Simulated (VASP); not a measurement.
# Cr (P1) in VASP: further runs, part 2 of 2

VASP 6.6.1.

### 3 Single point, PBE+D3(BJ)

File INCAR:

```
PREC = Accurate
ENCUT = 520
EDIFF = 1E-6
ISMEAR = -1
SIGMA = 0.17
LREAL = Auto
LASPH = T
NELM = 100
ALGO = Normal
ISIF = 2
LWAVE = F
LCHARG = F
GGA = PE
IVDW = 12
NBANDS = 110
```

File KPOINTS:

```
Automatic mesh
0
Gamma
  2 2 2
```

File POSCAR:

```
Cr
1.0
    6.0346920000      0.0000000000      0.0000000000
    0.0000000000      6.0346920000      0.0000000000
    0.0000000000      0.0000000000      6.0346920000
Cr
16
Direct
   -0.0268116418      0.0134058209      0.0280213141
    0.4678283498     -0.0151954731      0.0395380576
   -0.0536729961      0.4874979535      0.0213929725
   -0.0149137686      0.0125607073      0.5080126707
    0.2178735882      0.1934150078      0.2594332901
    0.4216619506      0.4996278186     -0.0010439638
    0.4685574674      0.0206307132      0.5481804208
    0.7360110508      0.2561191193      0.2572790790
   -0.0539712714      0.5280799749      0.5000752317
    0.2344278714      0.6984780665      0.2694420859
    0.2509490128      0.2155370978      0.7530458887
    0.5034556859      0.4624925348      0.4946565624
    0.7162088803      0.7219921083      0.2648685302
    0.7584479871      0.2464583114      0.7958318337
    0.2278492423      0.7043275779      0.7068132060
    0.7393749341      0.7284050288      0.7297638388
```

Potentials or basis: VASP PAW PBE potentials, release 64 (Cr_pv).

On the command line:

```console
$ cat potpaw_PBE.64/Cr_pv/POTCAR > POTCAR
$ mpirun -np 1 vasp_std > vasp.out
```

Wall time 14 min (1 thread of Intel Xeon Platinum 8488C (Sapphire Rapids), shared host); peak memory 0.39 GiB.

It converged, with:

| Item | Value |
| --- | --- |
| Free energy | -153.3018 eV |
| Pressure | -27.4 GPa |
| Largest force | 1.890 eV/Å |
| Band gap on the k mesh | zero (bands 96 and 97 overlap by 0.35 eV) |
| Dispersion energy per atom | -0.414 eV |

Forces on the atoms (eV/Å):
```
Cr  -0.175 -0.969 -0.540
Cr   0.199 -0.030 -0.540
Cr   0.556  0.415 -0.401
Cr  -0.484 -0.553  0.336
Cr   0.347  1.178 -0.193
Cr   1.308 -0.337  0.355
Cr   0.664 -1.313 -1.041
Cr  -0.478 -1.165  0.359
Cr   1.124 -1.441  0.484
Cr  -0.038  0.917 -0.747
Cr  -0.967  0.507  0.537
Cr  -1.252  1.106  0.320
Cr   0.212  0.959 -0.649
Cr  -0.782 -0.550 -1.028
Cr   0.283  0.791  1.580
Cr  -0.515  0.484  1.168
```

Stress tensor (GPa, compression positive):
```
-27.26   0.57  -0.29
  0.57 -27.61   0.64
 -0.29   0.64 -27.40
```

Levels at points of the mesh, in eV from the Fermi level:
| k point | band 94 | band 95 | band 96 | band 97 | band 98 | band 99 | band 100 | band 101 |
| --- | --- | --- | --- | --- | --- | --- | --- | --- |
| (0.00, 0.00, 0.00) | 0.11 | 0.25 | 0.29 | 0.43 | 0.45 | 0.52 | 0.59 | 0.64 |
| (0.50, 0.00, 0.00) | -0.33 | -0.23 | -0.12 | -0.01 | 0.12 | 0.27 | 0.38 | 0.47 |
| (0.00, 0.50, 0.00) | -0.34 | -0.18 | -0.08 | -0.02 | 0.06 | 0.39 | 0.52 | 0.63 |
| (0.00, 0.00, 0.50) | -0.23 | -0.18 | -0.10 | -0.01 | 0.00 | 0.24 | 0.30 | 0.48 |
| (0.50, 0.50, 0.00) | -0.34 | -0.28 | -0.21 | -0.01 | 0.05 | 0.23 | 0.29 | 0.54 |
| (0.00, 0.50, 0.50) | -0.35 | -0.20 | -0.11 | -0.01 | 0.02 | 0.15 | 0.26 | 0.39 |
| (0.50, 0.00, 0.50) | -0.32 | -0.22 | -0.12 | -0.06 | 0.03 | 0.10 | 0.21 | 0.33 |
| (0.50, 0.50, 0.50) | -0.95 | -0.81 | -0.73 | 0.31 | 0.52 | 0.58 | 0.63 | 0.67 |

Caveat: the k points lie up to 0.52 Å⁻¹ apart; the run has no spin polarisation; forces of over 1 eV/Å act on the atoms, so gaps and moduli don't describe the material at rest.

### 4 Single point, PBE+D3(BJ)

File INCAR:

```
SYSTEM = Cr
ALGO = Normal
EDIFF = 1E-7
ENCUT = 520
GGA = PE
ISIF = 2
ISMEAR = -1
IVDW = 12
LASPH = .TRUE.
LCHARG = .FALSE.
LREAL = Auto
LWAVE = .FALSE.
NBANDS = 110
NELM = 100
PREC = Accurate
SIGMA = 0.17
```

File KPOINTS:

```
k-points
0
G
  2 2 2
  0 0 0
```

File POSCAR:

```
Cr
1.0
    6.0346920000      0.0000000000      0.0000000000
    0.0000000000      6.0346920000      0.0000000000
    0.0000000000      0.0000000000      6.0346920000
Cr
16
Direct
   -0.0098927998     -0.0226689283     -0.0041095718
    0.4484238798     -0.0709729676     -0.0024524864
   -0.0107213425      0.4376196830      0.0100585084
   -0.0468955168     -0.0529770202      0.5031739814
    0.2425310190      0.2584058971      0.2437904039
    0.5051459130      0.4382493754      0.0273419091
    0.4352831926     -0.0676256551      0.4779531416
    0.7399052015      0.1782029638      0.2346764342
   -0.0135052460      0.4897681605      0.5088909260
    0.2114772386      0.7276924821      0.2477839797
    0.1806554502      0.2270372705      0.7485386164
    0.4560630435      0.4839352199      0.5502849193
    0.7075920362      0.6983454997      0.3204803161
    0.6862156345      0.2192986817      0.7578680072
    0.2210883339      0.7167722893      0.7684733537
    0.7033664684      0.6926948384      0.7755325375
```

Potentials or basis: VASP PAW PBE potentials, release 64 (Cr_pv).

On the command line:

```console
$ cat potpaw_PBE.64/Cr_pv/POTCAR > POTCAR
$ mpirun -np 1 vasp_std > vasp.out
```

OUTCAR:

```text
SYSTEM = Cr
   EDIFF = 1E-7
   ENCUT = 520
   GGA = PE
   ISIF = 2
   ISMEAR = -1
   IVDW = 12
   LASPH = .TRUE.
   LREAL = Auto
   NELM = 100
   PREC = Accurate
 IVDW          = 12

 ion  position               nearest neighbor table
   1  0.990  0.977  0.996-  11 2.41   8 2.41  15 2.51  10 2.52   5 2.73  14 2.75  16 2.78   3 2.78
                             2 2.78   4 2.99   4 3.07  13 3.09
   2  0.448  0.929  0.998-  15 2.33  10 2.41  16 2.49  14 2.69   8 2.72   5 2.78   1 2.78  11 2.85
                            13 2.86   7 2.90   6 2.99   6 3.10   7 3.14
   3  0.989  0.438  0.010-  11 2.33   5 2.34   8 2.56  15 2.63  10 2.63  16 2.71  14 2.72   1 2.78
[... 1128 lines left out ...]
  Total     -40.54883   -37.51643   -39.84146     0.40638    -0.49068     0.72034
  in kB    -295.61305  -273.50594  -290.45609     2.96266    -3.57721     5.25149
  external pressure =     -286.53 kB  Pullay stress =        0.00 kB

 VOLUME and BASIS-vectors are now :
 -----------------------------------------------------------------------------
  energy-cutoff  :      520.00
  volume of cell :      219.77
      direct lattice vectors                 reciprocal lattice vectors
     6.034692000  0.000000000  0.000000000     0.165708540  0.000000000  0.000000000
     0.000000000  6.034692000  0.000000000     0.000000000  0.165708540  0.000000000
     0.000000000  0.000000000  6.034692000     0.000000000  0.000000000  0.165708540

 POSITION                                       TOTAL-FORCE (eV/Angst)
 -----------------------------------------------------------------------------------
      5.97499      5.89789      6.00989        -1.248252     -0.642940      0.280985
      2.70610      5.60639      6.01989         1.060922      0.879785      0.037923
      5.96999      2.64090      0.06070        -0.497245      1.057544     -0.069768
      5.75169      5.71499      3.03650        -0.021564      0.715025      0.097046
      1.46360      1.55940      1.47120        -0.838148     -1.485342      0.513511
      3.04840      2.64470      0.16500        -0.887305      0.515404     -0.322861
[... 8 lines left out ...]
      1.33420      4.32550      4.63750        -0.377694     -0.150021     -0.444230
      4.24460      4.18020      4.68010         0.547392      0.725734      0.308452
 -----------------------------------------------------------------------------------
    total drift:                                0.006931      0.000818     -0.008579

  FREE ENERGIE OF THE ION-ELECTRON SYSTEM (eV)
  ---------------------------------------------------
  free  energy   TOTEN  =      -153.5552094529 eV

  energy  without entropy=     -151.8776971444  energy(sigma->0) =     -152.71645330
```

Wall time 16 min (1 thread of Intel Xeon Platinum 8488C (Sapphire Rapids), shared host); peak memory 0.4 GiB.

What came out:

* Free energy: -153.5552 eV
* Pressure: -28.7 GPa
* Largest force: 1.797 eV/Å
* Band gap on the k mesh: zero (bands 96 and 97 overlap by 0.32 eV)
* Dispersion energy per atom: -0.413 eV

Forces in eV/Å, atoms in the order of the input:
```
Cr  -1.248 -0.643  0.281
Cr   1.061  0.880  0.038
Cr  -0.497  1.058 -0.070
Cr  -0.022  0.715  0.097
Cr  -0.838 -1.485  0.514
Cr  -0.887  0.515 -0.323
Cr   0.885  1.242  0.951
Cr  -0.321  0.773  0.555
Cr  -0.887 -1.441  0.196
Cr   0.090 -0.155  0.355
Cr   1.024 -0.660  0.366
Cr   0.738 -0.995 -0.923
Cr   0.187  0.313 -1.731
Cr   0.546 -0.692 -0.171
Cr  -0.378 -0.150 -0.444
Cr   0.547  0.726  0.308
```

Stress tensor (GPa, compression positive):
```
-29.56   0.30   0.53
  0.30 -27.35  -0.36
  0.53  -0.36 -29.05
```

Caveat: the k points lie up to 0.52 Å⁻¹ apart; the run has no spin polarisation; forces of over 1 eV/Å act on the atoms, so gaps and moduli don't describe the material at rest.

### 5 Summary

| cell | gap on the mesh (eV) | pressure (GPa) | largest force (eV/Å) |
| --- | --- | --- | --- |
| as given, atomic positions A | none | -27.2 | 3.49 |
| as given, atomic positions B | none | -27.4 | 1.89 |
| as given, atomic positions C | none | -28.7 | 1.80 |

Alike in all rows: task single point; level PBE+D3(BJ); potentials or basis VASP PAW PBE potentials, release 64 (Cr_pv); no spin polarisation; k mesh 2 × 2 × 2; cutoff (eV) 520; smearing fermi-dirac 0.17 eV.

Caveats: all runs use coarse meshes; the run has no spin polarisation; forces of over 1 eV/Å act on the atoms, so gaps and moduli don't describe the material at rest.

Total energies depend on the potentials used, so only differences within one code and one set of settings carry meaning.
